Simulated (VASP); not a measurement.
# ZrSe2 in VASP: further runs, part 2 of 2

VASP 6.6.1.

## (3) Single point, PBE+D3(BJ)

Contents of INCAR:

```
SYSTEM = ZrSe2
PREC = Accurate
ENCUT = 400
EDIFF = 1E-6
ISMEAR = 0
SIGMA = 0.02
LREAL = .False.
LASPH = .True.
NELM = 120
ALGO = Normal
ISIF = 2
LWAVE = .False.
LCHARG = .True.
LDIPOL = .True.
IDIPOL = 3
DIPOL = 0.5 0.5 0.500
GGA = PE
IVDW = 12
LELF = .True.
LVHAR = .True.
LVACPOTAV = .True.
NBANDS = 19
GGA_COMPAT = .False.
NELMDL = -8
```

Contents of KPOINTS:

```
Automatic mesh
0
Gamma
  12 12 1
  0 0 0
```

Contents of POSCAR:

```
ZrSe2
1.0
    3.6800000000      0.0000000000      0.0000000000
   -1.8400000000      3.1869734859      0.0000000000
    0.0000000000      0.0000000000     32.3926861779
Se Zr
2 1
Direct
    0.6666666667      0.3333333333      0.4482444898
    0.3333333333      0.6666666667      0.5517555102
    0.0000000000      0.0000000000      0.5000000000
```

Potentials or basis: VASP PAW PBE potentials, release 64 (Se, Zr_sv).

Started as:

```
> cat potpaw_PBE.64/Se/POTCAR potpaw_PBE.64/Zr_sv/POTCAR > POTCAR
> mpirun -np 1 vasp_std > vasp.out
```

OUTCAR:

```text
SYSTEM = ZrSe2
   PREC = Accurate
   ENCUT = 400
   EDIFF = 1E-6
   ISMEAR = 0
   LREAL = .False.
   LASPH = .True.
   NELM = 120
   ISIF = 2
   GGA = PE
   IVDW = 12
   NELMDL = -8
 IVDW          = 12

 ion  position               nearest neighbor table
   1  0.667  0.333  0.448-   3 2.71   3 2.71   3 2.71
   2  0.333  0.667  0.552-   3 2.71   3 2.71   3 2.71
   3  0.000  0.000  0.500-   1 2.71   2 2.71   2 2.71   1 2.71   1 2.71   2 2.71

  LATTYP: Found a hexagonal cell.
 ALAT       =     3.6800000000
 C/A-ratio  =     8.8023603744

[... 611 lines left out ...]
  FORCE on cell =-STRESS in cart. coord.  units (eV):
  Direction    XX          YY          ZZ          XY          YZ          ZX
  --------------------------------------------------------------------------------------
  -------------------------------------------------------------------------------------
  Total       0.38040     0.38040    -1.65048     0.00000     0.00000     0.00000
  in kB       1.60426     1.60426    -6.96061     0.00000     0.00000     0.00000
  external pressure =       -1.25 kB  Pullay stress =        0.00 kB

 VOLUME and BASIS-vectors are now :
 -----------------------------------------------------------------------------
  energy-cutoff  :      400.00
  volume of cell :      379.90
      direct lattice vectors                 reciprocal lattice vectors
     3.680000000  0.000000000  0.000000000     0.271739130  0.156888660  0.000000000
    -1.840000000  3.186973486  0.000000000     0.000000000  0.313777320  0.000000000
     0.000000000  0.000000000 32.392686178     0.000000000  0.000000000  0.030871166

 POSITION                                       TOTAL-FORCE (eV/Angst)
 -----------------------------------------------------------------------------------
      1.84000      1.06232     14.51984        -0.000000      0.000000      0.479404
     -0.00000      2.12465     17.87284         0.000000     -0.000000     -0.479404
      0.00000      0.00000     16.19634         0.000000      0.000000      0.000000
 -----------------------------------------------------------------------------------
    total drift:                                0.000000      0.000000      0.000000

  FREE ENERGIE OF THE ION-ELECTRON SYSTEM (eV)
  ---------------------------------------------------
  free  energy   TOTEN  =       -20.3526156362 eV

  energy  without entropy=      -20.3522580860  energy(sigma->0) =      -20.35243686

 vacuum level on the upper side and lower side of the slab         1.970         1.970
```

stdout:

```text
POSCAR found type information on POSCAR SeZr
 POSCAR found :  2 types and       3 ions
 scaLAPACK will be used
 LDA part: xc-table for (Slater+PW92), standard interpolation
 POSCAR, INCAR and KPOINTS ok, starting setup
 FFT: planning ... GRIDC
 FFT: planning ... GRID_SOFT
 FFT: planning ... GRID
 WAVECAR not read
 entering main loop
 -----------------------------------------------------------------------------
|                                                                             |
|           W    W    AA    RRRRR   N    N  II  N    N   GGGG   !!!           |
|           W    W   A  A   R    R  NN   N  II  NN   N  G    G  !!!           |
|           W    W  A    A  R    R  N N  N  II  N N  N  G       !!!           |
|           W WW W  AAAAAA  RRRRR   N  N N  II  N  N N  G  GGG   !            |
|           WW  WW  A    A  R   R   N   NN  II  N   NN  G    G                |
|           W    W  A    A  R    R  N    N  II  N    N   GGGG   !!!           |
|                                                                             |
|     Did not find any points to average over, which means that no vacuum     |
|     field-free region was found. Please increase the size of  your cell     |
|     in the dimension of the dipole correction to obtain accurate            |
|     workfunction values.                                                    |
|                                                                             |
 -----------------------------------------------------------------------------
```

Wall time 1.8 min (1 thread of Intel Xeon 8481C, shared host); peak memory 0.4 GiB.

Results:

- Free energy: -20.3526 eV
- Largest force: 0.479 eV/Å
- Band gap on the k mesh: zero (bands 12 and 13 overlap by 0.01 eV)
- Dispersion energy per atom: -0.280 eV

Forces in eV/Å, atoms in the order of the input:
```
Se   0.000  0.000  0.479
Se   0.000  0.000 -0.479
Zr   0.000  0.000  0.000
```

## (4) Single point, PBE+D3(BJ)

This run uses another cell than the first one.

Contents of INCAR:

```
  PREC = Accurate
  ENCUT = 400
  EDIFF = 1E-6
  ISMEAR = 0
  SIGMA = 0.02
  LREAL = F
  LASPH = T
  NELM = 120
  ALGO = Normal
  ISIF = 2
  LWAVE = F
  LCHARG = T
  LDIPOL = T
  IDIPOL = 3
  DIPOL = 0.5 0.5 0.500
  GGA = PE
  IVDW = 12
  LELF = T
  LVHAR = T
  LVACPOTAV = T
  NBANDS = 19
  GGA_COMPAT = F
  NELMDL = -8
```

Contents of KPOINTS:

```
Automatic mesh
0
Gamma
  12 12 1
```

Contents of POSCAR:

```
ZrSe2
1.0
    3.5290000000      0.0000000000      0.0000000000
   -1.7645000000      3.0562036500      0.0000000000
    0.0000000000      0.0000000000     32.3926861779
Se Zr
2 1
Direct
    0.6666666667      0.3333333333      0.4469633364
    0.3333333333      0.6666666667      0.5530366636
    0.0000000000      0.0000000000      0.5000000000
```

Started as:

```
> cat potpaw_PBE.64/Se/POTCAR potpaw_PBE.64/Zr_sv/POTCAR > POTCAR
> mpirun -np 1 vasp_std > vasp.out
```

Run time: 1.7 min. Hardware: 1 thread of Intel Xeon 8481C, shared host; peak memory 0.39 GiB.

It converged, with:

| Quantity | Value |
| --- | --- |
| Free energy | -20.1695 eV |
| Largest force | 0.129 eV/Å |
| Band gap on the k mesh | zero (bands 12 and 13 overlap by 0.56 eV) |
| Dispersion energy per atom | -0.303 eV |

Forces in eV/Å, atoms in the order of the input:
```
Se   0.000  0.000  0.129
Se   0.000  0.000 -0.129
Zr   0.000  0.000  0.000
```

Levels at points of the mesh, in eV from the Fermi level:
```
           k point  band 10  band 11  band 12  band 13  band 14  band 15
(0.00, 0.00, 0.00)    -1.79     0.47     0.47     1.07     1.40     1.40
(0.50, 0.00, 0.00)    -2.26    -1.76    -0.70    -0.10     3.46     3.85
```

## (5) Summary

```csv
cell,gap on the mesh (eV),largest force (eV/Å)
"a = 3.680, b = 3.680, c = 32.393 Å, angles 90.0, 90.0, 120.0°, 3 atoms, atomic positions A",none,0.88
"a = 3.680, b = 3.680, c = 32.393 Å, angles 90.0, 90.0, 120.0°, 3 atoms, atomic positions B",none,0.48
"a = 3.529, b = 3.529, c = 32.393 Å, angles 90.0, 90.0, 120.0°, 3 atoms, atomic positions A",none,0.13
```

Alike in all rows: task single point; level PBE+D3(BJ); potentials or basis VASP PAW PBE potentials, release 64 (Se, Zr_sv); no spin polarisation; k mesh 12 × 12 × 1; cutoff (eV) 400; smearing gaussian 0.02 eV.

Total energies depend on the potentials used, so only differences within one code and one set of settings carry meaning.
